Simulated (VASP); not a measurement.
Set up this calculation in VASP 6.6.1, as the native input.

| Property | Result |
| --- | --- |
| Task | single point |
| Functional | LDA |
| Potentials or basis | VASP PAW LDA potentials, release 64 (Y_sv) |
| Cutoff | 520 eV |
| k mesh | 10 × 10 × 6 |
| Occupations | methfessel-paxton, width 1 eV |
| Spin | no spin polarisation |
| Dipole correction | no |
| Further INCAR settings | ALGO = Normal; EDIFF = 1e-07; NBANDS = 18 |

The structure of Y lies in POSCAR:

```
Y
1.0
    3.5392700426      0.0000000000      0.0000000000
   -1.7696350213      3.0650977678      0.0000000000
    0.0000000000      0.0000000000      5.5248319794
Y
2
Direct
    0.3333333333      0.6666666667      0.2500000000
    0.6666666667      0.3333333333      0.7500000000
```

One way to write it, as run:

INCAR

```
SYSTEM = Y
PREC = Accurate
ENCUT = 520
EDIFF = 1E-7
ISMEAR = 1
SIGMA = 1.0
LREAL = .FALSE.
LASPH = .TRUE.
NELM = 60
ALGO = Normal
ISIF = 2
LWAVE = .FALSE.
LCHARG = .TRUE.
LELF = .TRUE.
LVHAR = .TRUE.
NBANDS = 18
```

KPOINTS

```
Automatic mesh
0
G
  10 10 6
  0 0 0
```

Potentials or basis: VASP PAW LDA potentials, release 64 (Y_sv).

The run is started by

```console
$ cat potpaw_LDA.64/Y_sv/POTCAR > POTCAR
$ mpirun -np 1 vasp_std > vasp.out
```

Results of the run:

```
Pressure               : -0.2 GPa
Band gap on the k mesh : zero (bands 11 and 12 overlap by 1.76 eV)
```

Caveat: so wide a smearing shifts energies and pressures.

Run time: 94 s on 1 thread of Oxide Virtual Turin-like Processor, on a shared host, peak memory 0.16 GiB.
